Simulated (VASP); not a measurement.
**PbSeS: single point with PBE**

Slab: PbSeS, a slab with vacuum.

```
CELL_PARAMETERS angstrom
3.89399 0.00000 0.00000
-1.94699 3.37229 0.00000
0.00000 0.00000 30.13158
ATOMIC_POSITIONS crystal
Pb 0.00000 0.00000 0.30042
S 0.33333 0.66667 0.35051
Se 0.66667 0.33333 0.24514
```

| Item | Value |
| --- | --- |
| Program | VASP 6.6.1 |
| Task | single point |
| Functional | PBE |
| Potentials or basis | VASP PAW PBE potentials, release 64 (Pb_d, S, Se) |
| Cutoff | 520 eV |
| k mesh | 12 × 12 × 1 |
| Occupations | gaussian, width 0.01 eV |
| Spin | no spin polarisation |
| Dipole correction | yes |
| Further INCAR settings | ALGO = Normal; EDIFF = 1e-06; NBANDS = 20 |

- Largest force: 0.288 eV/Å
- Band gap on the k mesh: 0.29 eV, indirect (least direct gap 0.61 eV)

Forces on the atoms (eV/Å):
```
Pb   0.000  0.000  0.055
S    0.000  0.000  0.233
Se   0.000  0.000 -0.288
```

Levels at points of the mesh, in eV from the valence-band top:
```
           k point  band 9  band 10  band 11  band 12  band 13  band 14  band 15  band 16  band 17  band 18
(0.00, 0.00, 0.00)   -1.09    -0.85    -0.85     0.00     0.00     0.77     3.18     4.88     4.88     5.64
(0.50, 0.00, 0.00)   -4.03    -2.20    -2.15    -0.63    -0.32     0.29     4.12     5.63     5.87     6.26
```

Wall time 8.4 min on 1 thread of Intel(R) Xeon(R) Platinum 8259CL CPU @ 2.50GHz (Skylake/Cascade Lake) (shared host), peak memory 0.57 GiB.

Caveat: spin-orbit coupling is left out, which moves the levels of the heavy elements.
